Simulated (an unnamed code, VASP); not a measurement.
**FeO: VASP beside the unnamed code**

```
CELL_PARAMETERS angstrom
0.00000 2.15540 2.15540
2.15540 0.00000 2.15540
2.15540 2.15540 0.00000
ATOMIC_POSITIONS crystal
Fe 0.00000 0.00000 0.00000
O 0.50000 0.50000 0.50000
```

Alike in both runs: task single point; functional PBEsol; k mesh 8 × 8 × 8; occupations gaussian, width 0.05 eV; collinear spin; Hubbard terms Fe d U = 5.0 eV.

|  | VASP | unnamed code |
| --- | --- | --- |
| version | VASP 6.6.1 | unnamed code |
| potentials or method | VASP PAW PBE potentials, release 64 (Fe_sv, O_h) | scalar-relativistic, plane waves, PAW |
| plane-wave cutoff (eV) | 1340 | 420 |
| valence electrons in the cell | 22 | 22 |

```tsv
	VASP	unnamed code	unnamed code less VASP
gap on the k mesh at the Fermi level (eV)	none	none	-
pressure (GPa)	-7.3	-4.5	+2.85
net moment per atom (μB)	2.00	2.00	0.000
size of the moment on the site where the two differ most (μB)	3.69	3.54	-0.143
```

VASP's potentials were made for PBE, not for PBEsol. Site moments also hang on the region over which each program counts them. The programs project onto different local orbitals, so the same U acts differently, and such runs can settle in different states. A gap of «none» marks a metal or a gap that the smearing closes. The unnamed code's warnings: filled band counts differ across k points.

Time and hardware:

- unnamed code: 3.4 s of wall time on 2 threads of an Arm Neoverse N1, started by `dft run input.yaml --threads 2 --pin off --max-ram 3072MiB --backend cpu --events-out ev --progress --plain --runs-dir out`.

Each time is that of a single run on a host shared with other jobs, which can slow it. A run may also have computed things that aren't shown. The unnamed code was a development build.
